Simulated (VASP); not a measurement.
# Zr3Nb6Ni11 in VASP: notebook, part 2 of 2

VASP 6.6.1.

## 3. Single point, PBE

INCAR

```
PREC     = Accurate       # precision mode
ENCUT    = 400            # plane-wave cutoff, eV
EDIFF    = 1E-6           # SCF threshold, eV
ISMEAR   = -1             # smearing method
SIGMA    = 0.1887         # smearing width, eV
LREAL    = Auto         
LASPH    = T              # aspherical terms in the spheres
NELM     = 120            # most SCF steps
ALGO     = Normal         # electronic algorithm
ISIF     = 2              # what is computed and relaxed
LWAVE    = F              # write WAVECAR
LCHARG   = T              # write CHGCAR
GGA      = PE             # functional
LELF     = T              # ELF
LVHAR    = T            
NBANDS   = 128            # bands
ISYM     = -1           
GGA_COMPAT= F
```

KPOINTS

```
explicit points
1
Reciprocal
  0.25000000   0.25000000   0.25000000 1
```

POSCAR

```
Zr3Nb6Ni11
1.0
    6.8173460000     -0.1384310000     -0.2966090000
   -0.1384310000      6.6843640000     -0.0322140000
   -0.2966090000     -0.0322140000      6.7019700000
Ni Nb Zr
11 6 3
Direct
    0.7023754686      0.9382253903      0.2483542717
    0.4026469111      0.4676986266      0.6606148851
    0.6034035676      0.2565460108      0.8464071463
    0.8401940851      0.1878904950      0.5121857949
    0.6465211028      0.6483912155      0.0496161953
    0.8410863327      0.9952051520      0.8937129403
    0.8289903192      0.6065793183      0.4482212448
    0.6261370634      0.7457652195      0.7096109008
    0.4912233779     -0.0248292069      0.5298317400
    0.1121925257      0.4710125836      0.3900674745
    0.4333706314      0.6946952920      0.3608763608
    0.8800749909      0.4644711837      0.7850250953
    0.8694700129      0.2992555999      0.1328538998
    0.4292112957      0.9430509447      0.0048933935
   -0.0198946067      0.7136869214      0.0982242223
    0.2695479576      0.4503354956     -0.0201905622
    0.4670645588      0.3341301112      0.2675567362
    0.1374622155      0.7496176223      0.6703612091
    0.1370249444      0.0507723814      0.2833730102
    0.1823101276      0.1222326796      0.7494055372
```

Potentials or basis: VASP PAW PBE potentials, release 64 (Ni, Nb_sv, Zr_sv).

Launch:

```bash
cat potpaw_PBE.64/Ni/POTCAR potpaw_PBE.64/Nb_sv/POTCAR potpaw_PBE.64/Zr_sv/POTCAR > POTCAR
mpirun -np 1 vasp_std > vasp.out
```

OUTCAR:

```text
PREC = Accurate
   ENCUT = 400
   EDIFF = 1E-6
   ISMEAR = -1
   LREAL = Auto
   LASPH = T
   NELM = 120
   ISIF = 2
   GGA = PE
   ISYM = -1

 ion  position               nearest neighbor table
   1  0.702  0.938  0.248-   5 2.34  14 2.37   9 2.49   4 2.52  11 2.57   6 2.66  15 2.72   7 2.73
                            13 2.77  19 3.02
   2  0.403  0.468  0.661-   3 2.31   8 2.36  16 2.40  11 2.55  10 2.57  18 2.67  20 2.80  17 2.85

   3  0.603  0.257  0.846-   2 2.31  12 2.37   6 2.44  13 2.53  14 2.64   9 2.86  16 2.87   4 2.92
                             5 2.93  20 2.99
   4  0.840  0.188  0.512-   1 2.52  12 2.58  13 2.68   9 2.74  20 2.76  10 2.78  19 2.82   7 2.84
                             6 2.88   3 2.92
   5  0.647  0.648  0.050-  15 2.30   1 2.34   8 2.37  14 2.52  11 2.67  12 2.80  16 2.84  17 2.87
                             7 2.87  13 2.87   6 2.88   3 2.93
   6  0.841  0.995  0.894-   8 2.43   3 2.44  15 2.51  13 2.57   1 2.66  20 2.71   4 2.88   5 2.88
                            14 2.98  18 3.13  19 3.17
   7  0.829  0.607  0.448-  10 2.23  12 2.46   8 2.52  18 2.61   1 2.73  15 2.74  11 2.80   4 2.84
                             5 2.87  13 2.97
   8  0.626  0.746  0.710-   9 2.15   2 2.36   5 2.37   6 2.43   7 2.52  11 2.59  12 2.63  14 2.83
                            18 3.32
   9  0.491  0.975  0.530-   8 2.15  11 2.19   1 2.49   4 2.74   3 2.86  19 2.87  20 2.88  17 2.99
                            18 3.02
  10  0.112  0.471  0.390-   7 2.23  13 2.52   2 2.57  18 2.63  11 2.63  15 2.67   4 2.78  17 2.81
                            19 2.91  16 3.04  20 3.39
  11  0.433  0.695  0.361-   9 2.19  17 2.51   2 2.55   1 2.57   8 2.59  10 2.63   5 2.67   7 2.80
                            14 2.92  18 3.05  19 3.20
  12  0.880  0.464  0.785-   3 2.37   7 2.46   4 2.58  13 2.60   8 2.63  15 2.69  18 2.70   5 2.80
                            16 2.86  20 3.16
  13  0.869  0.299  0.133-  10 2.52   3 2.53   6 2.57  12 2.60  19 2.66   4 2.68   1 2.77  15 2.86
                             5 2.87   7 2.97  17 2.98
  14  0.429  0.943  0.005-   1 2.37   5 2.52  20 2.63   3 2.64   8 2.83  11 2.92  19 2.95   6 2.98
                            18 3.10
  15  0.980  0.714  0.098-   5 2.30   6 2.51  10 2.67  12 2.69  19 2.70   1 2.72   7 2.74  16 2.86
                            13 2.86  18 3.16
  16  0.270  0.450  0.980-   2 2.40  17 2.41  20 2.69   5 2.84  15 2.86  12 2.86   3 2.87  18 3.00
                            10 3.04
  17  0.467  0.334  0.268-  16 2.41  11 2.51  10 2.81   2 2.85   5 2.87  19 2.89  13 2.98   9 2.99

  18  0.137  0.750  0.670-  20 2.54   7 2.61  10 2.63   2 2.67  12 2.70  16 3.00   9 3.02  11 3.05
                            14 3.10   6 3.13  15 3.16  19 3.30   8 3.32
  19  0.137  0.051  0.283-  13 2.66  15 2.70   4 2.82   9 2.87  17 2.89  10 2.91  14 2.95   1 3.02
                            20 3.15   6 3.17  11 3.20  18 3.30  20 3.66
  20  0.182  0.122  0.749-  18 2.54  14 2.63  16 2.69   6 2.71   4 2.76   2 2.80   9 2.88   3 2.99
                            19 3.15  12 3.16  10 3.39  19 3.66

IMPORTANT INFORMATION: All symmetrisations will be switched off!
NOSYMM: (Re-)initialisation of all symmetry stuff for point group C_1.

----------------------------------------------------------------------------------------

                                     Primitive cell

  volume of cell :     304.6800

  direct lattice vectors                    reciprocal lattice vectors
     6.817346000 -0.138431000 -0.296609000     0.147030873  0.003076393  0.006521931
    -0.138431000  6.684364000 -0.032214000     0.003076393  0.149670699  0.000855566
    -0.296609000 -0.032214000  6.701970000     0.006521931  0.000855566  0.149502613

  length of vectors
     6.825199376  6.685874884  6.708607644     0.147207599  0.149704757  0.149647248

  position of ions in fractional coordinates (direct lattice)
     0.702375469  0.938225390  0.248354272
     0.402646911  0.467698627  0.660614885
     0.603403568  0.256546011  0.846407146
     0.840194085  0.187890495  0.512185795
     0.646521103  0.648391215  0.049616195
     0.841086333  0.995205152  0.893712940
[... 12 lines left out ...]
     0.137024944  0.050772381  0.283373010
     0.182310128  0.122232680  0.749405537

  ion indices of the primitive-cell ions
   primitive index   ion index
                 1           1
                 2           2
                 3           3
                 4           4
                 5           5
                 6           6
[... 12 lines left out ...]
                19          19
                20          20

----------------------------------------------------------------------------------------

 KPOINTS: explicit points

Read explicit list of k-points.

 Found      1 k-points:

 Following reciprocal coordinates:
            Coordinates               Weight
  0.250000  0.250000  0.250000      1.000000
   k-points           NKPTS =      1   k-points in BZ     NKDIM =      1   number of bands    NBANDS=    128
   number of dos      NEDOS =    301   number of ions     NIONS =     20
   total plane-waves  NPLWV = 110592
   dimension x,y,z NGX =    48 NGY =   48 NGZ =   48
   dimension x,y,z NGXF=    96 NGYF=   96 NGZF=   96
   ions per type =              11   6   3
   NGX,Y,Z   is equivalent  to a cutoff of  11.69, 11.94, 11.89 a.u.
   NGXF,Y,Z  is equivalent  to a cutoff of  23.38, 23.87, 23.79 a.u.
 SYSTEM =  unknown system
   PREC   = accura    normal or accurate (medium, high low for compatibility)
   ISTART =      0    job   : 0-new  1-cont  2-samecut
   ICHARG =      2    charge: 1-file 2-atom 10-const
   ISPIN  =      1    spin polarized calculation?
   LNONCOLLINEAR =      F non collinear calculations
   LSORBIT =      F    spin-orbit coupling
   LASPH  =      T    aspherical Exc in radial PAW
   ENCUT  =  400.0 eV  29.40 Ry    5.42 a.u.  11.13 10.90 10.94*2*pi/ulx,y,z
   NELM   =    120;   NELMIN=  2; NELMDL= -5     # of ELM steps
   EDIFF  = 0.1E-05   stopping-criterion for ELM
   LREAL  =      T    real-space projection
   EDIFFG = 0.1E-04   stopping-criterion for IOM
   NSW    =      0    number of steps for IOM
   IBRION =     -1    ionic relax: 0-MD 1-quasi-New 2-CG
   NFREE  =      0    steps in history (QN), initial steepest desc. (CG)
   ISIF   =      2    stress and relaxation
   ISYM   =     -1    0-nonsym 1-usesym 2-fastsym
   POTIM  = 0.5000    time-step for ionic-motion
   TEBEG  =    0.0;   TEEND  =   0.0 temperature during run
   PSTRESS=    0.0 pullay stress
   NELECT =     224.0000    total number of electrons
   NUPDOWN=      -1.0000    fix difference up-down
   EMIN   =  10.00;   EMAX   =-10.00  energy-range for DOS
   EFERMI =   0.00;   METHOD = LEGACY
   ISMEAR =    -1;   SIGMA  =   0.19  broadening in eV -4-tet -1-fermi 0-gaus
   EFERMI_NEDOS =   21; number of points for ismear=-14 and -15
   IALGO  =     38    algorithm
   IMIX   =      4    mixing-type and parameters
     AMIX     =   0.40;   BMIX     =  1.00
     AMIX_MAG =   1.60;   BMIX_MAG =  1.00
  volume/ion in A,a.u.               =      15.23       102.80
  Fermi-wavevector in a.u.,A,eV,Ry     =   1.477552  2.792169 29.703704  2.183161
  Thomas-Fermi vector in A             =   2.591942
   LORBIT       =      0    0 simple, 1 ext, 2 COOP (PROOUT), +10 PAW based schemes
   GGA     = PE    functional components
   LHFCALC =     F    Hartree Fock is set to
   AEXX    =    0.0000 exact exchange contribution
   IVDW    =     0    specifies the selected vdW correction
   LEPSILON=     F    determine dielectric tensor
   LRPA    =     F    only Hartree local field effects (RPA)
 non-spin polarized calculation
  energy-cutoff  :      400.00
  volume of cell :      304.68
 maximum number of plane-waves:      5534
 NGX is ok and might be reduce to    48

 number of electron     224.0000003 magnetization

 Free energy of the ion-electron system (eV)
  ---------------------------------------------------
  ext. energy  EPLUGINS =         0.00000000
  ---------------------------------------------------
  free energy    TOTEN  =      -143.39704336 eV

  energy without entropy =     -140.53966319  energy(sigma->0) =     -141.96835327

 E-fermi :   9.7008     XC(G=0): -12.2813

 val. band max:        9.6638348253   @ k =   0.2500   0.2500   0.2500
 cond. band min:       9.7203145368   @ k =   0.2500   0.2500   0.2500
 fundamental gap:      0.0564797115
 Fermi energy:         9.7007877246

 k-point     1 :       0.2500    0.2500    0.2500
  band No.  band energies     occupation
      1     -45.1667      2.00000
      2     -45.1418      2.00000
      3     -45.1067      2.00000
      4     -44.9800      2.00000
      5     -44.9074      2.00000
      6     -44.7436      2.00000
[... 116 lines left out ...]
    123      10.8365      0.00485
    124      10.9749      0.00233
 [bands above 124 left out]

------------------------ aborting loop because EDIFF is reached ----------------------------------------

  FORCE on cell =-STRESS in cart. coord.  units (eV):
  Direction    XX          YY          ZZ          XY          YZ          ZX
  --------------------------------------------------------------------------------------
  -------------------------------------------------------------------------------------
  Total        5.2684281     14.3430095      2.8684959     -1.0889804      2.0570705     11.5039646
  in kB       27.7043307     75.4235368     15.0841499     -5.7264660     10.8172228     60.4942564
  external PRESSURE =      39.4040058 kB  Pullay stress =       0.0000000 kB

 VOLUME and BASIS-vectors are now :
 -----------------------------------------------------------------------------
  energy-cutoff  :      400.00
  volume of cell :      304.68
      direct lattice vectors                 reciprocal lattice vectors
     6.817346000 -0.138431000 -0.296609000     0.147030873  0.003076393  0.006521931
    -0.138431000  6.684364000 -0.032214000     0.003076393  0.149670699  0.000855566
    -0.296609000 -0.032214000  6.701970000     0.006521931  0.000855566  0.149502613

 POSITION                                       TOTAL-FORCE (eV/Angst)
 -----------------------------------------------------------------------------------
      4.58479      6.16621      1.42591         1.089678      0.327572      1.103298
      2.48429      3.04925      4.29293         0.343812      0.178574     -1.370525
      3.82704      1.60405      5.48536        -1.484430     -1.061151      0.158063
      5.54996      1.12312      3.17739        -0.738650     -0.108758      0.012855
      4.30308      4.24299      0.11988        -1.785597     -1.760772      0.160386
      5.33113      6.50709      5.70810        -0.124380      0.102442     -0.444745
[... 12 lines left out ...]
      0.84307      0.31128      1.85688         0.680220     -0.209448      0.456220
      1.00367      0.76767      4.96448        -0.884935      1.785436     -0.687043
 -----------------------------------------------------------------------------------
    total drift:                               -0.002855     -0.000364      0.000013

  FREE ENERGIE OF THE ION-ELECTRON SYSTEM (eV)
  ---------------------------------------------------
  free  energy   TOTEN  =      -143.3970433590 eV

  energy  without entropy=     -140.5396631878  energy(sigma->0) =     -141.96835327
```

Wall time 6.1 min (1 thread of Intel Xeon 8259CL, shared host); peak memory 0.34 GiB.

What came out:

```
Free energy   : -143.3970 eV
Pressure      : 3.9 GPa
Largest force : 3.619 eV/Å
```

Forces in eV/Å, atoms in the order of the input:
```
Ni   1.090  0.328  1.103
Ni   0.344  0.179 -1.371
Ni  -1.484 -1.061  0.158
Ni  -0.739 -0.109  0.013
Ni  -1.786 -1.761  0.160
Ni  -0.124  0.102 -0.445
Ni  -2.328  0.629 -1.086
Ni   0.406 -1.001  0.314
Ni  -0.722  3.541  0.187
Ni   1.870 -1.290 -0.307
Ni  -0.595 -0.705 -1.421
Nb  -0.269 -0.216 -1.313
Nb  -0.973  0.121  1.164
Nb   0.803 -0.615  0.263
Nb   1.826  0.717  0.889
Nb  -0.276  1.064  0.611
Nb   2.253 -1.172  2.477
Zr   0.910 -0.326 -1.166
Zr   0.680 -0.209  0.456
Zr  -0.885  1.785 -0.687
```

Stress tensor (GPa, compression positive):
```
 2.77 -0.57  6.05
-0.57  7.54  1.08
 6.05  1.08  1.51
```

Levels at points of the mesh, in eV from the Fermi level:
```tsv
k point	band 108	band 109	band 110	band 111	band 112	band 113	band 114	band 115	band 116	band 117
(0.25, 0.25, 0.25)	-0.39	-0.35	-0.24	-0.13	-0.04	0.02	0.09	0.17	0.28	0.40
```

Caveat: the atoms stand as in a frame of molecular dynamics. Spin polarisation is off, so any magnetic state and its effect on volume and gap are missing.
